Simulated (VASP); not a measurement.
Wanted: the native input for a VASP 6.6.1 run.

| Item | Value |
| --- | --- |
| Task | electric field gradients |
| Functional | PBE |
| Potentials or basis | VASP PAW PBE potentials, release 64 (Sc_sv) |
| Cutoff | 520 eV |
| k mesh | 10 × 10 × 10 |
| Occupations | fermi-dirac, width 0.03 eV |
| Spin | no spin polarisation |
| Dipole correction | no |
| Further INCAR settings | ALGO = Normal; EDIFF = 1e-08; NBANDS = 18 |

The structure of Sc lies in POSCAR:

```
Sc
1.0
    0.0000000000      3.2617030271      3.2617030271
    3.2617030271      0.0000000000      3.2617030271
    3.2617030271      3.2617030271      0.0000000000
Sc
2
Direct
    0.0000000000      0.0000000000      0.0000000000
    0.2500000000      0.2500000000      0.2500000000
```

This isn't the form of Sc at room conditions, which is hcp.

The input as run:

INCAR

```
SYSTEM = Sc
PREC = Accurate
ENCUT = 520
EDIFF = 1E-8
ISMEAR = -1
SIGMA = 0.03
LREAL = .False.
LASPH = .True.
NELM = 80
ALGO = Normal
ISIF = 2
LWAVE = .False.
LCHARG = .False.
GGA = PE
LEFG = .True.
NBANDS = 18
```

KPOINTS

```
Automatic mesh
0
Gamma
  10 10 10
  0 0 0
```

Potentials or basis: VASP PAW PBE potentials, release 64 (Sc_sv).

The run is started by

```sh
$ cat potpaw_PBE.64/Sc_sv/POTCAR > POTCAR
$ mpirun -np 1 vasp_std > vasp.out
```

Results of the run:

* Pressure: -0.2 GPa
* Band gap on the k mesh: zero (bands 11 and 12 overlap by 0.62 eV)
* Largest electric field gradient by atom: zero within the noise of the run

Wall time 85 s on 1 thread of Intel Xeon 8259CL (shared host), peak memory 0.22 GiB.
